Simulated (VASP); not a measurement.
# BN (P6_3mc) in VASP: a series of runs, part 2 of 2

VASP 6.6.1.

## 3. G0W0 quasiparticle levels, PBE

The input, POSCAR:

```
BN
1.0
    2.5439493101      0.0000000000      0.0000000000
   -1.2719746550      2.2031247285      0.0000000000
    0.0000000000      0.0000000000      4.2078167837
B N
2 2
Direct
    0.6666666667      0.3333333333      0.0002035745
    0.3333333333      0.6666666667      0.5002035745
    0.6666666667      0.3333333333      0.3747964255
    0.3333333333      0.6666666667      0.8747964255
```

The input, INCAR.step1:

```
ALGO = Normal
EDIFF = 1E-8
ENCUT = 500
GGA = PE
ISMEAR = 0
LASPH = True
LCHARG = False
LREAL = False
LWAVE = True
NELM = 100
PREC = Accurate
SIGMA = 0.01
```

The input, INCAR.step2:

```
ALGO = Exact
EDIFF = 1E-8
ENCUT = 500
GGA = PE
ISMEAR = 0
ISTART = 1
LASPH = True
LCHARG = False
LOPTICS = True
LREAL = False
LWAVE = True
NBANDS = 39
NELM = 1
PREC = Accurate
SIGMA = 0.01
```

The input, INCAR.step3:

```
ALGO = EVGW0
EDIFF = 1E-8
ENCUT = 500
ENCUTGW = 150.0
GGA = PE
ISMEAR = 0
ISTART = 1
LASPH = True
LCHARG = False
LREAL = False
LWAVE = False
NBANDS = 39
NBANDSGW = 16
NELMGW = 1
NOMEGA = 96
OMEGAMAX = 20
PREC = Accurate
PRECFOCK = Fast
SIGMA = 0.01
```

The input, KPOINTS:

```
k-points
0
Gamma
  9 9 4
```

Potentials or basis: VASP PAW PBE potentials, release 64 (B_GW, N_GW).

Launch:

```
$ cat potpaw_PBE.64/B_GW/POTCAR potpaw_PBE.64/N_GW/POTCAR > POTCAR
$ cp INCAR.step1 INCAR
$ mpirun -np 1 vasp_std > vasp.out
$ cp INCAR.step2 INCAR
$ mpirun -np 1 vasp_std > vasp.out
$ cp INCAR.step3 INCAR
$ mpirun -np 1 vasp_std > vasp.out
```

OUTCAR:

```text
EDIFF = 1E-8
   ENCUT = 500
   ENCUTGW = 150.0
   GGA = PE
   ISMEAR = 0
   ISTART = 1
   LASPH = True
   LREAL = False
   NELMGW = 1
   PREC = Accurate
   PRECFOCK = Fast

 ion  position               nearest neighbor table
   1  0.667  0.333  0.000-   4 1.56   4 1.56   4 1.56   3 1.58
   2  0.333  0.667  0.500-   3 1.56   3 1.56   3 1.56   4 1.58
   3  0.667  0.333  0.375-   2 1.56   2 1.56   2 1.56   1 1.58
   4  0.333  0.667  0.875-   1 1.56   1 1.56   1 1.56   2 1.58

  LATTYP: Found a hexagonal cell.
 ALAT       =     2.5439493101
 C/A-ratio  =     1.6540489887

  Lattice vectors:

 A1 = (   2.5439493101,   0.0000000000,   0.0000000000)
 A2 = (  -1.2719746550,   2.2031247285,   0.0000000000)
 A3 = (   0.0000000000,   0.0000000000,   4.2078167837)

Analysis of symmetry for initial positions (statically):
=====================================================================
 Subroutine PRICEL returns:
 Original cell was already a primitive cell.

 Routine SETGRP: Setting up the symmetry group for a
 hexagonal supercell.
[... 150 lines left out ...]
   GGA     = PE    functional components
   LHFCALC =     T    Hartree Fock is set to
   PRECFOCK=fast      Normal, Fast or Accurate (Low or Medium for compatibility)
   ENCUT4O =  -1.0   cutoff for four orbital integrals eV
   NKREDX  =     1    reduce k-point grid by
   NKREDY  =     1    reduce k-point grid by
   NKREDZ  =     1    reduce k-point grid by
   AEXX    =    1.0000 exact exchange contribution
   HFSCREEN=    0.0000 screening length (either q_TF or 0.3 A-1)
   HFSCREENC=   0.0000 screening length for correlation (either q_TF or 0.3 A-1)
   ENCUTFOCK=  -1.0 apply spherical cutoff to Coloumb kernel
   IVDW    =     0    specifies the selected vdW correction
   LEPSILON=     F    determine dielectric tensor
   LRPA    =     F    only Hartree local field effects (RPA)
   LRPAFORCE           =     F    calculate RPA forces
   ENCUTGW             = 150.0    cutoff for response function in eV
   ENCUTGWSOFT         = 120.0    soft cutoff for Coulomb kernel in GW response function in eV
   ENCUTLF             =  -1.0    cutoff for local field effects
   NELMGW              =     1    number of iterations in solving QP/BSE equation
   NELMHF              =     1    number of iterations in the inner HF iteration
   NKREDLFX            =     1    NKREDLFY  =   1   NKREDLFZ  =   1
 non-spin polarized calculation
 Gauss-broadening in eV      SIGMA  =   0.01
  energy-cutoff  :      500.00
  volume of cell :       23.58
 maximum number of plane-waves:       610
 NGX is ok and might be reduce to    20
  NGX = 12; NGY = 12; NGZ = 20
   NGX =  9   NGY =  9   NGZ = 15
 maximum number of plane-waves:       116

 QP shifts <psi_nk| G(iteration)W_0 |psi_nk>: iteration 1
 for sc-GW calculations column KS-energies equals QP-energies in previous step
 and V_xc(KS)=  KS-energies - (<T + V_ion + V_H > + <T+V_H+V_ion>^1  + <V_x>^1)

 k-point   1 :       0.0000    0.0000    0.0000
  band No.  KS-energies  QP-energies   sigma(KS)   V_xc(KS)     V^pw_x(r,r')   Z            occupation Imag(sigma)

      1     -12.7902     -14.4363     -17.5732     -15.5006     -26.5190       0.7942       2.0000       1.4787
      2      -8.6275      -9.8338     -18.4339     -16.8462     -26.7665       0.7598       2.0000       0.8571
      3      -3.3009      -4.5621     -16.1373     -14.4706     -21.6946       0.7567       2.0000       0.1397
      4       5.5093       4.9647     -18.0643     -17.4025     -21.6010       0.8229       2.0000       0.0370
      5       5.5093       4.9647     -18.0643     -17.4025     -21.6010       0.8229       2.0000       0.0370
      6       7.3706       7.0678     -18.5627     -18.1981     -21.7323       0.8303       2.0000       0.0335
[... 456 lines left out ...]
      3      -1.2215      -2.3640     -16.0851     -14.6262     -20.8651       0.7832       2.0000       0.0842
      4      -0.6012      -1.8171     -17.1232     -15.5693     -22.1457       0.7825       2.0000       0.0813
      5      -0.6012      -1.8171     -17.1232     -15.5693     -22.1457       0.7825       2.0000       0.0813
      6       1.3633       0.3877     -16.6947     -15.4800     -20.9136       0.8031       2.0000       0.0574
[... 8 lines left out ...]
     15      24.0609      26.3992     -13.4636     -16.4752      -7.1175       0.7764       0.0000      -0.1157
     16      24.0609      26.3992     -13.4636     -16.4752      -7.1175       0.7764       0.0000      -0.1157

 [... further k-points ...]
```

OUTCAR.step1:

```text
EDIFF = 1E-8
   ENCUT = 500
   GGA = PE
   ISMEAR = 0
[... 592 lines left out ...]
      1.27197      0.73437      0.00086        -0.000000      0.000000      0.006003
     -0.00000      1.46875      2.10476         0.000000     -0.000000      0.006003
      1.27197      0.73437      1.57707         0.000000      0.000000     -0.006003
     -0.00000      1.46875      3.68098        -0.000000      0.000000     -0.006003
 -----------------------------------------------------------------------------------
    total drift:                               -0.000000     -0.000000     -0.000172

  FREE ENERGIE OF THE ION-ELECTRON SYSTEM (eV)
  ---------------------------------------------------
  free  energy   TOTEN  =       -34.8509071104 eV

  energy  without entropy=      -34.8509071104  energy(sigma->0) =      -34.85090711
```

OUTCAR.step2:

```text
EDIFF = 1E-8
   ENCUT = 500
   GGA = PE
   ISMEAR = 0
[... 1120 lines left out ...]
  --------------------------------------------------------------------------------------------------------------
     0.00000     4.64613     4.64613     4.79695     0.00000    -0.00000    -0.00000
     1.00522     4.66944     4.66944     4.82298     0.00000    -0.00000    -0.00000
     2.01043     4.74223     4.74223     4.90450     0.00000    -0.00000    -0.00000
     3.01565     4.87131     4.87131     5.04992     0.00000    -0.00000    -0.00000
     4.02087     5.07066     5.07066     5.27675     0.00000    -0.00000    -0.00000
     5.02609     5.36590     5.36590     5.61816     0.00000    -0.00000    -0.00000
[... 92 lines left out ...]
    98.51127     0.90805     0.90805     0.90810    -0.00000     0.00000     0.00000
    99.51649     0.91007     0.91007     0.91012    -0.00000     0.00000     0.00000
```

Wall time 13 min (1 thread of Intel Xeon 8259CL, shared host); peak memory 0.41 GiB.

What came out:

| Item | Value |
| --- | --- |
| Quasiparticle gap | 6.61 eV |
| Least direct quasiparticle gap | 10.26 eV |
| Band gap of the starting levels on the mesh | 5.19 eV |
| Least direct gap of the starting levels on the mesh | 8.29 eV |

Caveat: the k points lie up to 0.37 Å⁻¹ apart; bands, screening cutoff and mesh are small and nothing is extrapolated, so the quasiparticle values aren't converged.
